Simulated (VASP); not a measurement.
The system is NdMo.

```xyz
2
Lattice="0.0000 2.6586 2.6586 2.6586 0.0000 2.6586 2.6586 2.6586 0.0000" Properties=species:S:1:pos:R:3 pbc="T T T"
Nd    2.6586    2.6586    2.6586
Mo    0.0000    0.0000    0.0000
```

The cell was generated, and may not be a known phase.

* Program: VASP 6.6.1
* Task: relaxation of cell and atoms
* Functional: PBE
* Potentials or basis: VASP PAW PBE potentials, release 64 (Nd_3, Mo_sv), 4f in core
* Cutoff: 500 eV
* k mesh: 6 × 6 × 6
* Occupations: gaussian, width 0.2 eV
* Spin: no spin polarisation

At the start: pressure 35.8 GPa; volume 18.79 Å³/atom.

Q: How do energy, volume and symmetry change on relaxing?

A: Over 3 steps the energy falls by 581.6 meV/atom and the volume is 25.63 Å³/atom (+36.4 %); space group Fm-3m (No. 225, to 0.1 Å) before and after.

The path:
| step | energy change (eV) | largest force (eV/Å) | pressure (GPa) | volume (Å³) |
| --- | --- | --- | --- | --- |
| 1 | 0.0000 | 0.0000 | 35.81 | 37.58 |
| 2 | -0.6333 | 0.0000 | -9.74 | 65.37 |
| 3 | -1.1632 | 0.0000 | -0.12 | 51.25 |

Final structure:
```xyz
2
Lattice="0.0000 2.9483 2.9483 2.9483 0.0000 2.9483 2.9483 2.9483 0.0000" Properties=species:S:1:pos:R:3 pbc="T T T"
Nd    2.9483    2.9483    2.9483
Mo    0.0000    0.0000    0.0000
```

Caveat: the volume moved by over 15 % at a fixed basis, so the end points are rough.

Cost: the PBE cell relaxation behind this (2 atoms in its input) took 28 s of wall time on one MPI rank of Intel Xeon Platinum 8488C (Sapphire Rapids). Command: `mpirun -np 1 vasp_std > vasp.out`. The host was shared with other jobs, which can slow a run.
